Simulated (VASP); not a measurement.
Input of a VASP 6.6.1 run:

INCAR

```
SYSTEM = Pt
PREC = Accurate
ENCUT = 500
EDIFF = 1E-6
ISMEAR = 0
SIGMA = 0.05
LREAL = .FALSE.
LASPH = .TRUE.
NELM = 200
ALGO = Normal
ISIF = 2
LWAVE = .FALSE.
LCHARG = .TRUE.
MAGMOM = 0 0 0
LORBIT = 11
LSORBIT = .TRUE.
GGA_COMPAT = .FALSE.
LORBMOM = .TRUE.
LMAXMIX = 4
GGA = PE
LVHAR = .TRUE.
NBANDS = 21
```

File KPOINTS:

```
Automatic mesh
0
G
  8 8 8
  0 0 0
```

The input POSCAR:

```
Pt
1.0
   -1.5605198218      1.5605198218      1.5605198218
    1.5605198218     -1.5605198218      1.5605198218
    1.5605198218      1.5605198218     -1.5605198218
Pt
1
Direct
    0.0000000000      0.0000000000      0.0000000000
```

Potentials or basis: VASP PAW PBE potentials, release 64 (Pt).

Command:

```bash
$ cat potpaw_PBE.64/Pt/POTCAR > POTCAR
$ mpirun -np 1 vasp_ncl > vasp.out
```

(1) Estimate the pressure.

(2) Predict the net moment.

Results:

(1) 11.9 GPa.

(2) 0.00 μB per cell.

Caveat: the cell stands under pressure.

Run time: the PBE single point with spin-orbit coupling behind this took 38 s of wall time on one MPI rank of Intel Xeon 8481C. The host was shared with other jobs, which can slow a run.
